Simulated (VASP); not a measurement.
A run of VASP 6.6.1 is set up as follows.

The input POSCAR:

```
InAs
1.0
    0.0000000000      3.0407907593      3.0407907593
    3.0407907593      0.0000000000      3.0407907593
    3.0407907593      3.0407907593      0.0000000000
In As
1 1
Direct
    0.0000000000      0.0000000000      0.0000000000
    0.2500000000      0.2500000000      0.2500000000
```

INCAR.step1

```
PREC     = Accurate       # precision mode
ENCUT    = 550            # plane-wave cutoff, eV
ISMEAR   = 0              # smearing method
SIGMA    = 0.01           # smearing width, eV
LREAL    = False          # projectors in reciprocal space
LASPH    = True           # aspherical terms in the spheres
NELM     = 120            # most SCF steps
NBANDS   = 16             # bands
GGA      = PE             # functional
ALGO     = Normal         # electronic algorithm
EDIFF    = 1E-5           # SCF threshold, eV
LWAVE    = True           # write WAVECAR
LCHARG   = False          # write CHGCAR
GGA_COMPAT= False
```

File INCAR.step2:

```
PREC     = Accurate       # precision mode
ENCUT    = 550            # plane-wave cutoff, eV
EDIFF    = 1E-6           # SCF threshold, eV
ISMEAR   = 0              # smearing method
SIGMA    = 0.01           # smearing width, eV
LREAL    = False          # projectors in reciprocal space
LASPH    = True           # aspherical terms in the spheres
NELM     = 120            # most SCF steps
ALGO     = Normal         # electronic algorithm
ISIF     = 2              # what is computed and relaxed
LWAVE    = False          # write WAVECAR
LCHARG   = False          # write CHGCAR
METAGGA  = R2SCAN         # meta-GGA
LMIXTAU  = True         
LUSE_VDW = True         
IVDW_NL  = 2            
BPARAM   = 11.95        
CPARAM   = 0.0093       
NBANDS   = 16             # bands
ISTART   = 1            
GGA_COMPAT= False
```

Contents of KPOINTS:

```
Automatic mesh
0
Gamma
  10 10 10
```

Potentials or basis: VASP PAW PBE potentials, release 64 (In_d, As).

Launch:

```sh
$ cat potpaw_PBE.64/In_d/POTCAR potpaw_PBE.64/As/POTCAR > POTCAR
$ cp INCAR.step1 INCAR
$ mpirun -np 1 vasp_std > vasp.out
$ cp INCAR.step2 INCAR
$ mpirun -np 1 vasp_std > vasp.out
```

**Question.** What does it give for the pressure?

**Answer.** 0.2 GPa.

**Question.** Predict the band gap on the k mesh.

**Answer.** 0.13 eV.

Caveat: semilocal functionals underestimate gaps, and a narrow one can read as zero; the PAW data sets were made with another functional, which shifts forces and pressure a little; spin-orbit coupling is left out, which moves the levels of the heavy elements.

Cost: the VASP run behind this (2 atoms in its input) took 7.3 min of wall time on one MPI rank of Intel Xeon 8481C. The host was shared with other jobs, which can slow a run.
